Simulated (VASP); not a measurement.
# W2AuN3 in VASP: further runs

Runs on W2AuN3. Level: PBE. Tasks: single point.

All numbers are computed with VASP 6.6.1; they aren't measurements. Logs are shortened: lines on timing, memory, paths and dates and some standing lists are left out, and cuts for length are marked.

### Step 1. The cell of the first run

It takes space group P6mm (No. 183, hexagonal). Conventional cell: a = 5.298 Å, b = 5.298 Å, c = 2.881 Å, α = 90.00°, β = 90.00°, γ = 120.00°. W (site symmetry 3m) has 6 N at 2.08 to 2.13 Å within 2.7 Å. Within 3.8 Å of Au (site symmetry 6mm) lie 2 Au at 2.88 Å and 12 N at 3.01 to 3.02 Å and 6 W at 3.06 Å. Within 2.7 Å of N (site symmetry 2mm) lie 4 W at 2.08 to 2.13 Å and 4 N at 2.65 Å.

### Step 2. Single point, PBE

INCAR reads:

```
SYSTEM = W2AuN3
ALGO     = Normal         ! electronic algorithm
EDIFF    = 1E-6           ! SCF threshold, eV
ENCUT    = 600            ! plane-wave cutoff, eV
GGA      = PE             ! functional
GGA_COMPAT= .False.      
ISIF     = 2              ! what is computed and relaxed
ISMEAR   = 0              ! smearing method
LASPH    = .True.         ! aspherical terms in the spheres
LCHARG   = .True.         ! write CHGCAR
LELF     = .True.         ! ELF
LREAL    = .False.        ! projectors in reciprocal space
LVHAR    = .True.       
LWAVE    = .False.        ! write WAVECAR
NBANDS   = 36             ! bands
NELM     = 120            ! most SCF steps
PREC     = Accurate       ! precision mode
SIGMA    = 0.15           ! smearing width, eV
```

KPOINTS reads:

```
k-points
0
Gamma
  3 3 3
  0 0 0
```

POSCAR reads:

```
W2AuN3
1.0
    5.2984558384      0.0000000030      0.0000000000
   -2.6492279218      4.5885973554      0.0000000000
    0.0000000000      0.0000000000      2.8805628788
W Au N
2 1 3
Direct
    0.6666666667      0.3333333333      0.9578509521
    0.3333333333      0.6666666667      0.9578509521
    0.0000000000      0.0000000000      0.9414825333
    0.5000000000      0.5000000000      0.4454841709
    0.5000000000      0.0000000000      0.4454841709
    0.0000000000      0.5000000000      0.4454841709
```

Potentials or basis: VASP PAW PBE potentials, release 64 (W_sv, Au, N).

Command:

```sh
$ cat potpaw_PBE.64/W_sv/POTCAR potpaw_PBE.64/Au/POTCAR potpaw_PBE.64/N/POTCAR > POTCAR
$ mpirun -np 1 vasp_std > vasp.out
```

OUTCAR:

```text
SYSTEM = W2AuN3
   EDIFF = 1E-6
   ENCUT = 600
   GGA = PE
   ISIF = 2
   ISMEAR = 0
   LASPH = .True.
   LREAL = .False.
   NELM = 120
   PREC = Accurate

 ion  position               nearest neighbor table
   1  0.667  0.333  0.958-   6 2.08   5 2.08   4 2.08   6 2.13   5 2.13   4 2.13   2 3.06   2 3.06
                             2 3.06   3 3.06   3 3.06   3 3.06
   2  0.333  0.667  0.958-   6 2.08   5 2.08   4 2.08   6 2.13   5 2.13   4 2.13   1 3.06   1 3.06
                             1 3.06   3 3.06   3 3.06   3 3.06
   3  0.000  0.000  0.941-   1 3.06   2 3.06   1 3.06   2 3.06   1 3.06   2 3.06
   4  0.500  0.500  0.445-   1 2.08   2 2.08   1 2.13   2 2.13
   5  0.500  0.000  0.445-   1 2.08   2 2.08   1 2.13   2 2.13
   6  0.000  0.500  0.445-   1 2.08   2 2.08   1 2.13   2 2.13

  LATTYP: Found a hexagonal cell.
 ALAT       =     5.2984558384
 C/A-ratio  =     0.5436608262

  Lattice vectors:

 A1 = (   5.2984558384,   0.0000000030,   0.0000000000)
 A2 = (  -2.6492279218,   4.5885973554,   0.0000000000)
 A3 = (   0.0000000000,   0.0000000000,   2.8805628788)

Analysis of symmetry for initial positions (statically):
=====================================================================
 Subroutine PRICEL returns:
 Original cell was already a primitive cell.

 Routine SETGRP: Setting up the symmetry group for a
 hexagonal supercell.

 Subroutine GETGRP returns: Found 12 space group operations
 (whereof 12 operations were pure point group operations)
 out of a pool of 24 trial point group operations.

The static configuration has the point symmetry C_6v.

Analysis of symmetry for dynamics (positions and initial velocities):
=====================================================================
 Subroutine PRICEL returns:
 Original cell was already a primitive cell.

 Routine SETGRP: Setting up the symmetry group for a
 hexagonal supercell.

 Subroutine GETGRP returns: Found 12 space group operations
 (whereof 12 operations were pure point group operations)
 out of a pool of 24 trial point group operations.

The dynamic configuration has the point symmetry C_6v.

 Subroutine INISYM returns: Found 12 space group operations
 (whereof 12 operations are pure point group operations),
 and found     1 'primitive' translations

----------------------------------------------------------------------------------------

                                     Primitive cell

  volume of cell :      70.0336

  direct lattice vectors                    reciprocal lattice vectors
     5.298455838  0.000000003  0.000000000     0.188734233  0.108965760  0.000000000
    -2.649227922  4.588597355  0.000000000    -0.000000000  0.217931521  0.000000000
     0.000000000  0.000000000  2.880562879     0.000000000  0.000000000  0.347154373

  length of vectors
     5.298455838  5.298455838  2.880562879     0.217931521  0.217931521  0.347154373

  position of ions in fractional coordinates (direct lattice)
     0.666666667  0.333333333  0.957850952
     0.333333333  0.666666667  0.957850952
     0.000000000  0.000000000  0.941482533
     0.500000000  0.500000000  0.445484171
     0.500000000  0.000000000  0.445484171
     0.000000000  0.500000000  0.445484171

  ion indices of the primitive-cell ions
   primitive index   ion index
                 1           1
                 2           2
                 3           3
                 4           4
                 5           5
                 6           6

----------------------------------------------------------------------------------------

 KPOINTS: k-points

Automatic generation of k-mesh.
 Grid dimensions read from file:
 generate k-points for:    3    3    3

 Generating k-lattice:

  Cartesian coordinates                     Fractional coordinates (reciprocal lattice)
     0.062911411  0.036321920  0.000000000     0.333333333  0.000000000  0.000000000
    -0.000000000  0.072643840  0.000000000     0.000000000  0.333333333  0.000000000
     0.000000000  0.000000000  0.115718124     0.000000000  0.000000000  0.333333333

  Length of vectors
     0.072643840  0.072643840  0.115718124

  Shift w.r.t. Gamma in fractional coordinates (k-lattice)
     0.000000000  0.000000000  0.000000000

 Subroutine IBZKPT returns following result:
 ===========================================

 Found      6 irreducible k-points:

 Following reciprocal coordinates:
            Coordinates               Weight
  0.000000  0.000000  0.000000      1.000000
  0.333333  0.000000  0.000000      6.000000
  0.333333  0.333333  0.000000      2.000000
  0.000000  0.000000  0.333333      2.000000
  0.333333  0.000000  0.333333     12.000000
  0.333333  0.333333  0.333333      4.000000
   k-points           NKPTS =      6   k-points in BZ     NKDIM =      6   number of bands    NBANDS=     36
   number of dos      NEDOS =    301   number of ions     NIONS =      6
   total plane-waves  NPLWV =  42336
   dimension x,y,z NGX =    42 NGY =   42 NGZ =   24
   dimension x,y,z NGXF=    84 NGYF=   84 NGZF=   48
   ions per type =               2   1   3
   NGX,Y,Z   is equivalent  to a cutoff of  13.18, 13.18, 13.85 a.u.
   NGXF,Y,Z  is equivalent  to a cutoff of  26.36, 26.36, 27.70 a.u.
 SYSTEM =  W2AuN3
   PREC   = accura    normal or accurate (medium, high low for compatibility)
   ISTART =      0    job   : 0-new  1-cont  2-samecut
   ICHARG =      2    charge: 1-file 2-atom 10-const
   ISPIN  =      1    spin polarized calculation?
   LNONCOLLINEAR =      F non collinear calculations
   LSORBIT =      F    spin-orbit coupling
   LASPH  =      T    aspherical Exc in radial PAW
   ENCUT  =  600.0 eV  44.10 Ry    6.64 a.u.  10.58 10.58  5.75*2*pi/ulx,y,z
   NELM   =    120;   NELMIN=  2; NELMDL= -5     # of ELM steps
   EDIFF  = 0.1E-05   stopping-criterion for ELM
   LREAL  =      F    real-space projection
   EDIFFG = 0.1E-04   stopping-criterion for IOM
   NSW    =      0    number of steps for IOM
   IBRION =     -1    ionic relax: 0-MD 1-quasi-New 2-CG
   NFREE  =      0    steps in history (QN), initial steepest desc. (CG)
   ISIF   =      2    stress and relaxation
   ISYM   =      2    0-nonsym 1-usesym 2-fastsym
   POTIM  = 0.5000    time-step for ionic-motion
   TEBEG  =    0.0;   TEEND  =   0.0 temperature during run
   PSTRESS=    0.0 pullay stress
   NELECT =      54.0000    total number of electrons
   NUPDOWN=      -1.0000    fix difference up-down
   EMIN   =  10.00;   EMAX   =-10.00  energy-range for DOS
   EFERMI =   0.00;   METHOD = LEGACY
   ISMEAR =     0;   SIGMA  =   0.15  broadening in eV -4-tet -1-fermi 0-gaus
   EFERMI_NEDOS =   21; number of points for ismear=-14 and -15
   IALGO  =     38    algorithm
   IMIX   =      4    mixing-type and parameters
     AMIX     =   0.40;   BMIX     =  1.00
     AMIX_MAG =   1.60;   BMIX_MAG =  1.00
  volume/ion in A,a.u.               =      11.67        78.77
  Fermi-wavevector in a.u.,A,eV,Ry     =   1.501195  2.836848 30.661919  2.253587
  Thomas-Fermi vector in A             =   2.612597
   LORBIT       =      0    0 simple, 1 ext, 2 COOP (PROOUT), +10 PAW based schemes
   GGA     = PE    functional components
   LHFCALC =     F    Hartree Fock is set to
   AEXX    =    0.0000 exact exchange contribution
   IVDW    =     0    specifies the selected vdW correction
   LEPSILON=     F    determine dielectric tensor
   LRPA    =     F    only Hartree local field effects (RPA)
 non-spin polarized calculation
 Gauss-broadening in eV      SIGMA  =   0.15
  energy-cutoff  :      600.00
  volume of cell :       70.03
 maximum number of plane-waves:      2351
 NGX is ok and might be reduce to    42
   NGX = 21   NGY = 21   NGZ = 11

 number of electron      53.9999999 magnetization

 Free energy of the ion-electron system (eV)
  ---------------------------------------------------
  ext. energy  EPLUGINS =         0.00000000
  ---------------------------------------------------
  free energy    TOTEN  =       -52.09009839 eV

  energy without entropy =      -52.00895774  energy(sigma->0) =      -52.04952806

 E-fermi :  10.0077     XC(G=0): -12.9404

 val. band max:        9.9962776049   @ k =   0.3333   0.0000   0.3333
 cond. band min:      10.1235836814   @ k =   0.0000   0.0000   0.0000
 fundamental gap:      0.1273060764
 Fermi energy:        10.0076801491

 k-point     1 :       0.0000    0.0000    0.0000
  band No.  band energies     occupation
      1     -66.1853      2.00000
      2     -66.1629      2.00000
      3     -30.4807      2.00000
      4     -30.4807      2.00000
      5     -30.2239      2.00000
      6     -30.2239      2.00000
[... 28 lines left out ...]
     35      16.1623      0.00000
     36      16.1623      0.00000

 k-point     2 :       0.3333    0.0000    0.0000
  band No.  band energies     occupation
      1     -66.1805      2.00000
      2     -66.1676      2.00000
      3     -30.4922      2.00000
      4     -30.4350      2.00000
      5     -30.2716      2.00000
      6     -30.2118      2.00000
[... 28 lines left out ...]
     35      14.8160      0.00000
     36      15.1095      0.00000

 k-point     3 :       0.3333    0.3333    0.0000
  band No.  band energies     occupation
      1     -66.1741      2.00000
      2     -66.1741      2.00000
      3     -30.5045      2.00000
      4     -30.3535      2.00000
      5     -30.3535      2.00000
      6     -30.1998      2.00000
[... 28 lines left out ...]
     35      13.3492      0.00000
     36      15.5169      0.00000

 k-point     4 :       0.0000    0.0000    0.3333
  band No.  band energies     occupation
      1     -66.1601      2.00000
      2     -66.1382      2.00000
      3     -30.6807      2.00000
      4     -30.5857      2.00000
      5     -30.4080      2.00000
      6     -30.4080      2.00000
[... 28 lines left out ...]
     35      15.1842      0.00000
     36      15.1842      0.00000

 k-point     5 :       0.3333    0.0000    0.3333
  band No.  band energies     occupation
      1     -66.1554      2.00000
      2     -66.1429      2.00000
      3     -30.6609      2.00000
      4     -30.6061      2.00000
      5     -30.4184      2.00000
      6     -30.3643      2.00000
[... 28 lines left out ...]
     35      14.5685      0.00000
     36      15.6032      0.00000

 k-point     6 :       0.3333    0.3333    0.3333
  band No.  band energies     occupation
      1     -66.1491      2.00000
      2     -66.1491      2.00000
      3     -30.6336      2.00000
      4     -30.6336      2.00000
      5     -30.4296      2.00000
      6     -30.2877      2.00000
[... 28 lines left out ...]
     35      14.9483      0.00000
     36      15.5432      0.00000

------------------------ aborting loop because EDIFF is reached ----------------------------------------

  FORCE on cell =-STRESS in cart. coord.  units (eV):
  Direction    XX          YY          ZZ          XY          YZ          ZX
  --------------------------------------------------------------------------------------
  -------------------------------------------------------------------------------------
  Total        0.2801028      0.2801028      0.5988141     -0.0000000     -0.0000000      0.0000000
  in kB        6.4079832      6.4079832     13.6992240     -0.0000000     -0.0000000      0.0000000
  external PRESSURE =       8.8383968 kB  Pullay stress =       0.0000000 kB

 VOLUME and BASIS-vectors are now :
 -----------------------------------------------------------------------------
  energy-cutoff  :      600.00
  volume of cell :       70.03
      direct lattice vectors                 reciprocal lattice vectors
     5.298455838  0.000000003  0.000000000     0.188734233  0.108965760  0.000000000
    -2.649227922  4.588597355  0.000000000    -0.000000000  0.217931521  0.000000000
     0.000000000  0.000000000  2.880562879     0.000000000  0.000000000  0.347154373

 POSITION                                       TOTAL-FORCE (eV/Angst)
 -----------------------------------------------------------------------------------
      2.64923      1.52953      2.75915        -0.000000     -0.000000     -0.021087
     -0.00000      3.05906      2.75915         0.000000      0.000000     -0.021087
      0.00000      0.00000      2.71200        -0.000000      0.000000      0.001282
      1.32461      2.29430      1.28325         0.000000     -0.000000      0.013630
      2.64923      0.00000      1.28325         0.000000      0.000000      0.013630
     -1.32461      2.29430      1.28325        -0.000000      0.000000      0.013630
 -----------------------------------------------------------------------------------
    total drift:                                0.000000      0.000000      0.000243

  FREE ENERGIE OF THE ION-ELECTRON SYSTEM (eV)
  ---------------------------------------------------
  free  energy   TOTEN  =       -52.0900983885 eV

  energy  without entropy=      -52.0089577389  energy(sigma->0) =      -52.04952806
```

Wall time 55 s (1 thread of Intel Xeon 8259CL, shared host); peak memory 0.21 GiB.

What came out:

| Property | Result |
| --- | --- |
| Free energy | -52.0901 eV |
| Pressure | 0.9 GPa |
| Largest force | 0.021 eV/Å |
| Band gap on the k mesh | zero (band 27 reaches 10.25 eV, above the bottom of band 28 at 9.51 eV) |

Forces on the atoms (eV/Å):
```
W    0.000  0.000 -0.021
W    0.000  0.000 -0.021
Au   0.000  0.000  0.001
N    0.000  0.000  0.014
N    0.000  0.000  0.014
N    0.000  0.000  0.014
```

Levels at points of the mesh, in eV from the Fermi level:
```tsv
k point	band 24	band 25	band 26	band 27	band 28	band 29	band 30	band 31
(0.00, 0.00, 0.00)	-2.82	-2.82	-1.68	-1.31	-0.49	-0.49	0.12	0.12
```

Caveat: the k points lie up to 0.73 Å⁻¹ apart; spin-orbit coupling is left out, which moves the levels of the heavy elements.

### Step 3. Single point, PBE

This run uses another cell than the first one, of 14.24 Å³/atom, 1.220 times its volume.

INCAR reads:

```
SYSTEM = W2AuN3
  ALGO = Normal
  EDIFF = 1E-6
  ENCUT = 600
  GGA = PE
  GGA_COMPAT = .False.
  ISIF = 2
  ISMEAR = 0
  LASPH = .True.
  LCHARG = .False.
  LREAL = .False.
  LWAVE = .False.
  NBANDS = 36
  NELM = 120
  PREC = Accurate
  SIGMA = 0.15
```

KPOINTS is that of step 2.

POSCAR reads:

```
W2AuN3
1.0
    5.0626402239      0.0000000033      0.0000000000
   -2.5313201148      4.3843750425      0.0000000000
    0.0000000000      0.0000000000      3.8497271734
W Au N
2 1 3
Direct
    0.3333333333      0.6666666667      0.5000000000
    0.6666666667      0.3333333333      0.5000000000
    0.0000000000      0.0000000000      0.5000000000
    0.3333333333      0.6666666667      0.0000000000
    0.6666666667      0.3333333333      0.0000000000
    0.0000000000      0.0000000000      0.0000000000
```

Potentials or basis: VASP PAW PBE potentials, release 64 (W_sv, Au, N).

Command:

```sh
$ cat potpaw_PBE.64/W_sv/POTCAR potpaw_PBE.64/Au/POTCAR potpaw_PBE.64/N/POTCAR > POTCAR
$ mpirun -np 1 vasp_std > vasp.out
```

It took 66 s on 1 thread of Intel Xeon 8259CL, shared host; peak memory 0.23 GiB.

Results (log left out):

- Free energy: -46.3891 eV
- Pressure: 0.7 GPa
- Band gap on the k mesh: zero (band 27 reaches 6.45 eV, above the bottom of band 28 at 6.21 eV)

Stress tensor (GPa, compression positive):
```
0.51 0.00 0.00
0.00 0.51 0.00
0.00 0.00 0.98
```

Levels at points of the mesh, in eV from the Fermi level:
```
           k point  band 23  band 24  band 25  band 26  band 27  band 28  band 29  band 30
(0.00, 0.00, 0.00)    -0.74    -0.42    -0.16    -0.16     0.20     0.20     0.35     0.35
```

Caveat: the k points lie up to 0.54 Å⁻¹ apart; spin-orbit coupling is left out, which moves the levels of the heavy elements.

### Step 4. Single point, PBE

This run uses another cell than the first one, of 11.76 Å³/atom, 1.008 times its volume.

INCAR is that of step 3.

KPOINTS reads:

```
k-points
0
Gamma
  3 3 4
  0 0 0
```

POSCAR reads:

```
W2AuN3
1.0
    5.4070628764      0.0000000028      0.0000000000
   -2.7035314406      4.6826538094      0.0000000000
    0.0000000000      0.0000000000      2.7879072579
W Au N
2 1 3
Direct
    0.3333333333      0.6666666667      0.0000000000
    0.6666666667      0.3333333333      0.0000000000
    0.0000000000      0.0000000000      0.0000000000
    0.5000000000      0.0000000000      0.5000000000
    0.5000000000      0.5000000000      0.5000000000
    0.0000000000      0.5000000000      0.5000000000
```

Command:

```sh
$ cat potpaw_PBE.64/W_sv/POTCAR potpaw_PBE.64/Au/POTCAR potpaw_PBE.64/N/POTCAR > POTCAR
$ mpirun -np 1 vasp_std > vasp.out
```

Wall time 52 s (1 thread of Intel Xeon 8259CL, shared host); peak memory 0.23 GiB.

The run converged. Its results:

* Free energy: -52.6306 eV
* Pressure: 0.9 GPa
* Band gap on the k mesh: zero (band 27 reaches 9.98 eV, above the bottom of band 28 at 9.58 eV)

Stress tensor (GPa, compression positive):
```
0.64 0.00 0.00
0.00 0.64 0.00
0.00 0.00 1.34
```

Levels at points of the mesh, in eV from the Fermi level:
| k point | band 23 | band 24 | band 25 | band 26 | band 27 | band 28 | band 29 | band 30 | band 31 | band 32 |
| --- | --- | --- | --- | --- | --- | --- | --- | --- | --- | --- |
| (0.00, 0.00, 0.00) | -2.67 | -2.67 | -2.58 | -1.91 | -1.81 | -0.27 | -0.27 | 0.38 | 0.38 | 0.41 |
| (0.00, 0.00, 0.50) | -2.00 | -2.00 | -1.73 | -1.73 | -1.10 | 2.07 | 2.13 | 2.13 | 2.27 | 2.66 |

Caveat: the k points lie up to 0.56 Å⁻¹ apart; spin-orbit coupling is left out, which moves the levels of the heavy elements.

### Step 5. Overview

| cell | k mesh | gap on the mesh (eV) | pressure (GPa) |
| --- | --- | --- | --- |
| a = 5.298, b = 5.298, c = 2.881 Å, angles 90.0, 90.0, 120.0°, 6 atoms | 3 × 3 × 3 | none | 0.9 |
| a = 5.063, b = 5.063, c = 3.850 Å, angles 90.0, 90.0, 120.0°, 6 atoms | 3 × 3 × 3 | none | 0.7 |
| a = 5.407, b = 5.407, c = 2.788 Å, angles 90.0, 90.0, 120.0°, 6 atoms | 3 × 3 × 4 | none | 0.9 |

Alike in all rows: task single point; level PBE; potentials or basis VASP PAW PBE potentials, release 64 (W_sv, Au, N); no spin polarisation; cutoff (eV) 600; smearing gaussian 0.15 eV.

Caveats: all runs use coarse meshes; spin-orbit coupling is left out, which moves the levels of the heavy elements.

Absolute energies hang on the potentials; compare differences alone.
